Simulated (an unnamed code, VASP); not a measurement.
**One calculation of TeWSe, two programs**

POSCAR

```
TeWSe
1.0
    3.3046189621      0.0000000000      0.0000000000
   -1.6523094811      2.8618839710      0.0000000000
    0.0000000000      0.0000000000     26.2800000000
Se W Te
1 1 1
Direct
    0.6666666667      0.3333333333      0.2961924495
    0.3333333333      0.6666666667      0.3587390472
    0.6666666667      0.3333333333      0.4306226293
```

Contents of INCAR.step1:

```
SYSTEM = TeWSe
PREC = Accurate ; ENCUT = 400
EDIFF = 1E-5 ; ISMEAR = 0
SIGMA = 0.04 ; LREAL = .False.
LASPH = .True. ; NELM = 120
ALGO = Normal ; ISIF = 2
LWAVE = .True. ; LCHARG = .False.
LDIPOL = .True. ; IDIPOL = 3
DIPOL = 0.5 0.5 0.362 ; NBANDS = 20
GGA = PE ; GGA_COMPAT = .False.
NELMDL = -8
```

File INCAR.step2:

```
SYSTEM = TeWSe
PREC = Accurate ; ENCUT = 400
EDIFF = 1E-6 ; ISMEAR = 0
SIGMA = 0.04 ; LREAL = .False.
LASPH = .True. ; NELM = 120
ALGO = Normal ; ISIF = 2
LWAVE = .False. ; LCHARG = .False.
LDIPOL = .True. ; IDIPOL = 3
DIPOL = 0.5 0.5 0.362 ; GGA = PE
LHFCALC = .True. ; HFSCREEN = 0.2079
PRECFOCK = Normal ; NBANDS = 20
ISTART = 1 ; GGA_COMPAT = .False.
```

KPOINTS

```
regular mesh
0
Gamma
  6 6 1
  0 0 0
```

Input for the unnamed code:

```yaml
crystal:
  lattice:
    - [3.3046189621, 0.0, 0.0]
    - [-1.6523094811, 2.861883971, 0.0]
    - [0.0, 0.0, 26.28]
  atoms:
    - { symbol: Se, position: [0.6666666667, 0.3333333333, 0.2961924495] }
    - { symbol: W, position: [0.3333333333, 0.6666666667, 0.3587390472] }
    - { symbol: Te, position: [0.6666666667, 0.3333333333, 0.4306226293] }
basis:
  ecutwfc: 420
kpoints:
  mp_grid: { grid: [6, 6, 1] }
hamiltonian:
  xc: hse06
  pseudopotentials: { kind: paw, paw: { folder: soft_1 } }
scf:
  occupations: { method: gaussian, width: 0.04 }
  n_extra_bands: 7
  max_iter: 160
output:
  eigenvalues: true
  write_density: true
  write_potential: true
  elf: true
  volumetric_format: npy
efield:
  axis: 3
  dipole_correction: true
```

Alike in both runs: task single point; functional HSE06; k mesh 6 × 6 × 1; occupations gaussian, width 0.04 eV; no spin polarisation.

|  | VASP | unnamed code |
| --- | --- | --- |
| version | VASP 6.6.1 | unnamed code |
| potentials or method | VASP PAW PBE potentials, release 64 (Se, W_sv, Te), cutoff 400 eV | scalar-relativistic, plane waves, PAW |
| valence electrons in the cell | 26 | 46 |

|  | VASP | unnamed code | unnamed code less VASP |
| --- | --- | --- | --- |
| gap on the k mesh at the Fermi level (eV) | 1.93 | 1.95 | +0.014 |
| least direct gap on the mesh (eV) | 2.31 | 2.32 | +0.008 |

VASP's potentials hold 26 valence electrons a cell and the unnamed code's 46, so a difference there can come from the potentials and not from the codes. The unnamed code's warnings: vacuum below fermi, xc potential rough in thin density.

Neither program's run includes spin-orbit coupling.

Cost of the runs:

|  | unnamed code | VASP |
| --- | --- | --- |
| wall time | 58 s | not given |
| run on | 2 threads | 1 core |
| processor | Intel Xeon at 2.6 GHz (Ice Lake) | Intel Xeon Platinum 8375C (Ice Lake) |
| launch command | `dft run input.yaml --threads 2 --pin off --max-ram 5120MiB --backend cpu --events-out ev --progress --plain --runs-dir out` | `mpirun -np 1 vasp_std > vasp.out` |

Each run was timed once on a shared host, so it is rough. A time includes anything else that the run computed. The unnamed code was a development build.
